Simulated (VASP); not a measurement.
# Hf3MoSeS (an interface model) in VASP: single point with PBEsol+D3(BJ)

Aim: the single point of Hf3MoSeS (an interface model) with PBEsol+D3(BJ).

Everything below comes from runs of VASP 6.6.1. Logs are shortened: lines on timing, memory, paths and dates and some standing lists are left out, and cuts for length are marked.

## 1. The cell of the first run

The cell holds layers of an interface, 6 atoms: a = 3.176 Å, b = 3.176 Å, c = 25.030 Å, α = 90.00°, β = 90.00°, γ = 120.00°.

## 2. Single point, PBEsol+D3(BJ)

INCAR

```
  ALGO = Normal
  DIPOL = 0.5 0.5 0.507
  EDIFF = 1E-6
  ENCUT = 400
  GGA = PS
  GGA_COMPAT = F
  IDIPOL = 3
  ISIF = 2
  ISMEAR = 1
  IVDW = 12
  LASPH = T
  LCHARG = F
  LDIPOL = T
  LREAL = F
  LWAVE = F
  NBANDS = 37
  NELM = 120
  NELMDL = -8
  PREC = Accurate
  SIGMA = 0.1
```

KPOINTS

```
k-points
0
Gamma
  12 12 1
```

POSCAR

```
Hf3MoSeS
1.0
    3.1756135791      0.0000000000      0.0000000000
   -1.5878067895      2.7501620321      0.0000000000
    0.0000000000      0.0000000000     25.0302564754
Hf S Mo Se
3 1 1 1
Direct
    0.6666666667      0.3333333333      0.2796615371
    0.3333333333      0.6666666667      0.3735228222
    0.6666666667      0.3333333333      0.4720445363
    0.6666666667      0.3333333333      0.5746504578
    0.0000000000      1.0000000000      0.6373148290
    0.6666666667      0.3333333333      0.7054505961
```

Potentials or basis: VASP PAW PBE potentials, release 64 (Hf_pv, S, Mo_sv, Se).

Launch:

```console
> cat potpaw_PBE.64/Hf_pv/POTCAR potpaw_PBE.64/S/POTCAR potpaw_PBE.64/Mo_sv/POTCAR potpaw_PBE.64/Se/POTCAR > POTCAR
> mpirun -np 1 vasp_std > vasp.out
```

OUTCAR:

```text
EDIFF = 1E-6
   ENCUT = 400
   GGA = PS
   ISIF = 2
   ISMEAR = 1
   IVDW = 12
   LASPH = T
   LREAL = F
   NELM = 120
   NELMDL = -8
   PREC = Accurate
 IVDW          = 12

 ion  position               nearest neighbor table
   1  0.667  0.333  0.280-   2 2.98   2 2.98   2 2.98
   2  0.333  0.667  0.374-   1 2.98   1 2.98   1 2.98   3 3.07   3 3.07   3 3.07
   3  0.667  0.333  0.472-   4 2.57   2 3.07   2 3.07   2 3.07
   4  0.667  0.333  0.575-   5 2.41   5 2.41   5 2.41   3 2.57
   5  0.000  0.000  0.637-   4 2.41   4 2.41   4 2.41   6 2.50   6 2.50   6 2.50
   6  0.667  0.333  0.705-   5 2.50   5 2.50   5 2.50

  LATTYP: Found a hexagonal cell.
 ALAT       =     3.1756135791
 C/A-ratio  =     7.8820221201

  Lattice vectors:

 A1 = (   3.1756135791,   0.0000000000,   0.0000000000)
 A2 = (  -1.5878067895,   2.7501620321,   0.0000000000)
 A3 = (   0.0000000000,   0.0000000000,  25.0302564754)

Analysis of symmetry for initial positions (statically):
=====================================================================
 Subroutine PRICEL returns:
 Original cell was already a primitive cell.

 Routine SETGRP: Setting up the symmetry group for a
 hexagonal supercell.

 Subroutine GETGRP returns: Found  6 space group operations
 (whereof  6 operations were pure point group operations)
 out of a pool of 24 trial point group operations.

The static configuration has the point symmetry C_3v.

Analysis of symmetry for dynamics (positions and initial velocities):
=====================================================================
 Subroutine PRICEL returns:
 Original cell was already a primitive cell.

 Routine SETGRP: Setting up the symmetry group for a
 hexagonal supercell.

 Subroutine GETGRP returns: Found  6 space group operations
 (whereof  6 operations were pure point group operations)
 out of a pool of 24 trial point group operations.

The dynamic configuration has the point symmetry C_3v.

 Subroutine INISYM returns: Found  6 space group operations
 (whereof  6 operations are pure point group operations),
 and found     1 'primitive' translations

----------------------------------------------------------------------------------------

                                     Primitive cell

  volume of cell :     218.6005

  direct lattice vectors                    reciprocal lattice vectors
     3.175613579  0.000000000  0.000000000     0.314899775  0.181807470  0.000000000
    -1.587806790  2.750162032  0.000000000     0.000000000  0.363614939  0.000000000
     0.000000000  0.000000000 25.030256475     0.000000000  0.000000000  0.039951648

  length of vectors
     3.175613579  3.175613579 25.030256475     0.363614939  0.363614939  0.039951648

  position of ions in fractional coordinates (direct lattice)
     0.666666667  0.333333333  0.279661537
     0.333333333  0.666666667  0.373522822
     0.666666667  0.333333333  0.472044536
     0.666666667  0.333333333  0.574650458
     0.000000000  0.000000000  0.637314829
     0.666666667  0.333333333  0.705450596

  ion indices of the primitive-cell ions
   primitive index   ion index
                 1           1
                 2           2
                 3           3
                 4           4
                 5           5
                 6           6

----------------------------------------------------------------------------------------

 KPOINTS: k-points

Automatic generation of k-mesh.
 Grid dimensions read from file:
 generate k-points for:   12   12    1

 Generating k-lattice:

  Cartesian coordinates                     Fractional coordinates (reciprocal lattice)
     0.026241648  0.015150622  0.000000000     0.083333333  0.000000000  0.000000000
     0.000000000  0.030301245  0.000000000     0.000000000  0.083333333  0.000000000
     0.000000000  0.000000000  0.039951648     0.000000000  0.000000000  1.000000000

  Length of vectors
     0.030301245  0.030301245  0.039951648

  Shift w.r.t. Gamma in fractional coordinates (k-lattice)
     0.000000000  0.000000000  0.000000000

 Subroutine IBZKPT returns following result:
 ===========================================

 Found     19 irreducible k-points:

 Following reciprocal coordinates:
            Coordinates               Weight
  0.000000  0.000000  0.000000      1.000000
  0.083333 -0.000000  0.000000      6.000000
  0.166667 -0.000000  0.000000      6.000000
  0.250000 -0.000000  0.000000      6.000000
  0.333333  0.000000  0.000000      6.000000
  0.416667 -0.000000  0.000000      6.000000
[... 11 lines left out ...]
  0.333333  0.250000  0.000000     12.000000
  0.333333  0.333333  0.000000      2.000000
   k-points           NKPTS =     19   k-points in BZ     NKDIM =     19   number of bands    NBANDS=     37
   number of dos      NEDOS =    301   number of ions     NIONS =      6
   total plane-waves  NPLWV =  96768
   dimension x,y,z NGX =    24 NGY =   24 NGZ =  168
   dimension x,y,z NGXF=    48 NGYF=   48 NGZF=  336
   ions per type =               3   1   1   1
   NGX,Y,Z   is equivalent  to a cutoff of  12.56, 12.56, 11.16 a.u.
   NGXF,Y,Z  is equivalent  to a cutoff of  25.13, 25.13, 22.32 a.u.
 SYSTEM =  unknown system
   PREC   = accura    normal or accurate (medium, high low for compatibility)
   ISTART =      0    job   : 0-new  1-cont  2-samecut
   ICHARG =      2    charge: 1-file 2-atom 10-const
   ISPIN  =      1    spin polarized calculation?
   LNONCOLLINEAR =      F non collinear calculations
   LSORBIT =      F    spin-orbit coupling
   LASPH  =      T    aspherical Exc in radial PAW
   ENCUT  =  400.0 eV  29.40 Ry    5.42 a.u.   5.18  5.18 40.82*2*pi/ulx,y,z
   NELM   =    120;   NELMIN=  2; NELMDL= -8     # of ELM steps
   EDIFF  = 0.1E-05   stopping-criterion for ELM
   LREAL  =      F    real-space projection
[... 7 lines left out ...]
   TEBEG  =    0.0;   TEEND  =   0.0 temperature during run
   PSTRESS=    0.0 pullay stress
   NELECT =      56.0000    total number of electrons
   NUPDOWN=      -1.0000    fix difference up-down
   EMIN   =  10.00;   EMAX   =-10.00  energy-range for DOS
   EFERMI =   0.00;   METHOD = LEGACY
   ISMEAR =     1;   SIGMA  =   0.10  broadening in eV -4-tet -1-fermi 0-gaus
   EFERMI_NEDOS =   21; number of points for ismear=-14 and -15
   IALGO  =     38    algorithm
   IMIX   =      4    mixing-type and parameters
     AMIX     =   0.40;   BMIX     =  1.00
     AMIX_MAG =   1.60;   BMIX_MAG =  1.00
  volume/ion in A,a.u.               =      36.43       245.86
  Fermi-wavevector in a.u.,A,eV,Ry     =   1.039730  1.964804 14.708411  1.081038
  Thomas-Fermi vector in A             =   2.174273
   LORBIT       =      0    0 simple, 1 ext, 2 COOP (PROOUT), +10 PAW based schemes
   GGA     = PS    functional components
   LHFCALC =     F    Hartree Fock is set to
   AEXX    =    0.0000 exact exchange contribution
   IVDW    =    12    specifies the selected vdW correction
   LEPSILON=     F    determine dielectric tensor
   LRPA    =     F    only Hartree local field effects (RPA)
 non-spin polarized calculation
 Methfessel and Paxton  Order N= 1 SIGMA  =   0.10
  energy-cutoff  :      400.00
  volume of cell :      218.60
 maximum number of plane-waves:      4006
 NGX is ok and might be reduce to    24
   NGX = 11   NGY = 11   NGZ = 81

 dipolmoment           0.000000      0.000000      0.052282 electrons x Angstroem

 number of electron      56.0000004 magnetization

 dipolmoment           0.000000      0.000000     -0.021007 electrons x Angstroem

 Free energy of the ion-electron system (eV)
  ---------------------------------------------------
  ext. energy  EPLUGINS =         0.00000000
  ---------------------------------------------------
  free energy    TOTEN  =       -52.63451696 eV

  energy without entropy =      -52.63395744  energy(sigma->0) =      -52.63433045

 E-fermi :   1.6059     XC(G=0):  -6.7715

 val. band max:        1.5848770130   @ k =   0.2500  -0.0000   0.0000
 cond. band min:       1.6070732464   @ k =   0.4167  -0.0000   0.0000
 fundamental gap:      0.0221962334
 Fermi energy:         1.6058675322

 k-point     1 :       0.0000    0.0000    0.0000
  band No.  band energies     occupation
      1     -60.2097      2.00000
      2     -34.4381      2.00000
      3     -34.1858      2.00000
      4     -34.1858      2.00000
      5     -29.3056      2.00000
      6     -29.0616      2.00000
[... 29 lines left out ...]
     36       3.4291     -0.00000
     37       3.7468      0.00000

 k-point     2 :       0.0833   -0.0000    0.0000
  band No.  band energies     occupation
      1     -60.2070      2.00000
      2     -34.4327      2.00000
      3     -34.2123      2.00000
      4     -34.1918      2.00000
      5     -29.2924      2.00000
      6     -29.0599      2.00000
[... 29 lines left out ...]
     36       3.5242     -0.00000
     37       3.6074      0.00000

 k-point     3 :       0.1667   -0.0000    0.0000
  band No.  band energies     occupation
      1     -60.1998      2.00000
      2     -34.4179      2.00000
      3     -34.2844      2.00000
      4     -34.2081      2.00000
      5     -29.2572      2.00000
      6     -29.0577      2.00000
[... 29 lines left out ...]
     36       3.5770     -0.00000
     37       3.8371      0.00000
[... 561 lines left out ...]
 k-point    18 :       0.3333    0.2500    0.0000
  band No.  band energies     occupation
      1     -60.1665      2.00000
      2     -34.5054      2.00000
      3     -34.3874      2.00000
      4     -34.3494      2.00000
      5     -29.2266      2.00000
      6     -29.1386      2.00000
[... 29 lines left out ...]
     36       4.2094      0.00000
     37       4.8943      0.00000

 k-point    19 :       0.3333    0.3333    0.0000
  band No.  band energies     occupation
      1     -60.1652      2.00000
      2     -34.4758      2.00000
      3     -34.4330      2.00000
      4     -34.3467      2.00000
      5     -29.1718      2.00000
      6     -29.1283      2.00000
[... 29 lines left out ...]
     36       4.3189      0.00000
     37       5.0419      0.00000

------------------------ aborting loop because EDIFF is reached ----------------------------------------

 vacuum level on the upper side and lower side of the slab       (xc-potential included)        -0.222         0.193

 Edisp (eV)   -2.31679

 E8    (eV) :    -1.6546

  FORCE on cell =-STRESS in cart. coord.  units (eV):
  Direction    XX          YY          ZZ          XY          YZ          ZX
  --------------------------------------------------------------------------------------
  -------------------------------------------------------------------------------------
  Total      -4.12583    -4.12583    -0.20078    -0.00000     0.00000     0.00000
  in kB     -30.23919   -30.23919    -1.47154    -0.00000     0.00000     0.00000
  external pressure =      -20.65 kB  Pullay stress =        0.00 kB

 VOLUME and BASIS-vectors are now :
 -----------------------------------------------------------------------------
  energy-cutoff  :      400.00
  volume of cell :      218.60
      direct lattice vectors                 reciprocal lattice vectors
     3.175613579  0.000000000  0.000000000     0.314899775  0.181807470  0.000000000
    -1.587806790  2.750162032  0.000000000     0.000000000  0.363614939  0.000000000
     0.000000000  0.000000000 25.030256475     0.000000000  0.000000000  0.039951648

 POSITION                                       TOTAL-FORCE (eV/Angst)
 -----------------------------------------------------------------------------------
      1.58781      0.91672      7.00000         0.000000      0.000000      0.041918
     -0.00000      1.83344      9.34937        -0.000000      0.000000     -0.023541
      1.58781      0.91672     11.81540         0.000000      0.000000     -0.020965
      1.58781      0.91672     14.38365         0.000000     -0.000000     -0.023222
      0.00000      0.00000     15.95215        -0.000000      0.000000     -0.024642
      1.58781      0.91672     17.65761        -0.000000      0.000000      0.050452
 -----------------------------------------------------------------------------------
    total drift:                               -0.000000      0.000000     -0.001866

  FREE ENERGIE OF THE ION-ELECTRON SYSTEM (eV)
  ---------------------------------------------------
  free  energy   TOTEN  =       -54.9513111050 eV

  energy  without entropy=      -54.9507515840  energy(sigma->0) =      -54.95112460

 vacuum level on the upper side and lower side of the slab         5.664         5.885
```

Run time: 9 min. Hardware: 1 thread of Intel Xeon 8481C, shared host; peak memory 0.38 GiB.

Results:

| Item | Value |
| --- | --- |
| Free energy | -54.9513 eV |
| Largest force | 0.050 eV/Å |
| Band gap on the k mesh | zero (bands 28 and 29 overlap by 1.39 eV) |
| Dispersion energy per atom | -0.386 eV |

Forces in eV/Å, atoms in the order of the input:
```
Hf   0.000  0.000  0.042
Hf   0.000  0.000 -0.024
Hf   0.000  0.000 -0.021
S    0.000  0.000 -0.023
Mo   0.000  0.000 -0.025
Se   0.000  0.000  0.050
```

Caveat: the PAW data sets were made with another functional, which shifts forces and pressure a little; spin-orbit coupling is left out, which moves the levels of the heavy elements.

The gap in the log of VASP goes by the Fermi energy; the results here count the filled bands.